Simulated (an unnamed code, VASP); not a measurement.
**Two plane-wave programs on Ge**

File INCAR:

```
PREC = Accurate
ENCUT = 520
EDIFF = 1E-6
ISMEAR = 0
SIGMA = 0.15
LREAL = False
LASPH = True
NELM = 100
ALGO = Normal
ISIF = 2
LWAVE = False
LCHARG = False
GGA = PE
NBANDS = 21
```

KPOINTS

```
regular mesh
0
Gamma
  18 18 18
```

The input POSCAR:

```
Ge
1.0
    0.0000000000      2.9237427935      2.8805347719
    2.8805347719      0.0000000000      2.8805347719
    2.8805347719      2.9237427935      0.0000000000
Ge
2
Direct
    0.5000000000      0.5000000000      0.5000000000
    0.7500000000      0.7500000000      0.7500000000
```

Input for the unnamed code:

```yaml
crystal:
  lattice:
    - [0.0, 2.9237427935, 2.8805347719]
    - [2.8805347719, 0.0, 2.8805347719]
    - [2.8805347719, 2.9237427935, 0.0]
  atoms:
    - { symbol: Ge, position: [0.5, 0.5, 0.5] }
    - { symbol: Ge, position: [0.75, 0.75, 0.75] }
basis:
  ecutwfc: 420
kpoints:
  mp_grid: { grid: [18, 18, 18] }
hamiltonian:
  xc: pbe
scf:
  occupations: { method: gaussian, width: 0.15 }
output:
  forces: true
  stress: true
  eigenvalues: true
```

Change from the starting cell: strain +0.0150 x Voigt [0, 1, 0, 0, 0, 0], atoms carried along.

Alike in both runs: task single point; functional PBE; k mesh 18 × 18 × 18; occupations gaussian, width 0.15 eV; no spin polarisation.

```csv
,VASP,unnamed code
version,VASP 6.6.1,unnamed code
potentials or method,"VASP PAW PBE potentials, release 64 (Ge_d)","scalar-relativistic, plane waves, PAW"
plane-wave cutoff (eV),520,420
valence electrons in the cell,28,28
```

```tsv
	VASP	unnamed code	unnamed code less VASP
gap on the k mesh at the Fermi level (eV)	none	none	-
pressure (GPa)	-0.9	-0.8	+0.11
traceless stress, the component that is largest in VASP (GPa)	-0.67	-0.67	+0.002
```

A gap of «none» marks a metal or a gap that the smearing closes.

Time and hardware:

- unnamed code: 27 s of wall time on 1 thread of an Arm Neoverse V1, started by `dft run input.yaml --threads 1 --pin off --max-ram 2560MiB --backend cpu --events-out ev --progress --plain --runs-dir out`.

Each run was timed once on a host shared with other jobs, which can slow it. A time includes anything else that the run computed. The unnamed code was a development build.
